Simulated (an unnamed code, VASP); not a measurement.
# In2BiSb in VASP and in the unnamed code

```
Sb Bi In
1.0
     2.38869    1.37911    7.79421
    -2.38869    1.37911    7.79421
     0.00000   -2.75822    7.79421
Sb Bi In
1 1 2
Direct
  0.99977 0.99977 0.99977
  0.50017 0.50017 0.50017
  0.62688 0.62688 0.62688
  0.12318 0.12318 0.12318
```

Change from the starting cell: hydrostatic strain +1.5%.

Alike in both runs: task single point; functional PBE; k mesh 6 × 6 × 6; occupations fermi-dirac, width 0.02 eV; no spin polarisation.

```csv
,VASP,unnamed code
version,VASP 6.6.1,unnamed code
potentials or method,"VASP PAW PBE potentials, release 64 (Sb, Bi_d, In_d)","plane waves, PAW"
plane-wave cutoff (eV),520,420
valence electrons in the cell,46,56
```

|  | VASP | unnamed code | unnamed code less VASP |
| --- | --- | --- | --- |
| pressure (GPa) | -0.2 | -0.1 | +0.03 |
| rms of the force components (eV/Å) | 0.009 | 0.009 | -0.0003 |

Atom by atom the forces differ by 0.000 eV/Å (rms over components). VASP's potentials hold 46 valence electrons a cell and the unnamed code's 56, so a difference there can come from the potentials and not from the codes.

Neither program's run includes spin-orbit coupling.
